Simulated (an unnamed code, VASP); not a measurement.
**CdO: VASP and the unnamed code over several settings**

```
Cd O
1.0
     0.00000    2.31775    2.31775
     2.31775    0.00000    2.31775
     2.31775    2.31775    0.00000
Cd O
1 1
Direct
  0.00000 0.00000 0.00000
  0.50000 0.50000 0.50000
```

Single points on this cell with VASP 6.6.1 and the unnamed code. Each row is one pair of runs. Alike in all rows: spin: off; k mesh: 10 × 10 × 10; smearing: fermi-dirac, width 0.05 eV; the unnamed code's potentials, cutoff: unnamed-code PAW, 420 eV.

```tsv
level	VASP's potentials, cutoff	gap on the k mesh at the Fermi level (eV), VASP	gap on the k mesh at the Fermi level (eV), the unnamed code	pressure (GPa), VASP	pressure (GPa), the unnamed code
LDA	VASP PAW LDA potentials, release 64 (Cd, O), 600 eV	none	none	1.8	-0.1
PBE+D4	VASP PAW PBE potentials, release 64 (Cd, O), 600 eV	none	none	10.7	9.1
revPBE	VASP PAW PBE potentials, release 64 (Cd, O), 600 eV	none	none	18.1	16.5
BLYP+D3(BJ)	VASP PAW PBE potentials, release 64 (Cd, O), 600 eV	none	none	12.7	10.8
```

Pressure (GPa): the two programs differ by at most 1.94.

VASP's potentials hold 18 valence electrons a cell and the unnamed code's 26, so a difference there can come from the potentials and not from the codes.

A gap of «none» marks a metal or a gap that the smearing closes.

The unnamed code was a development build.
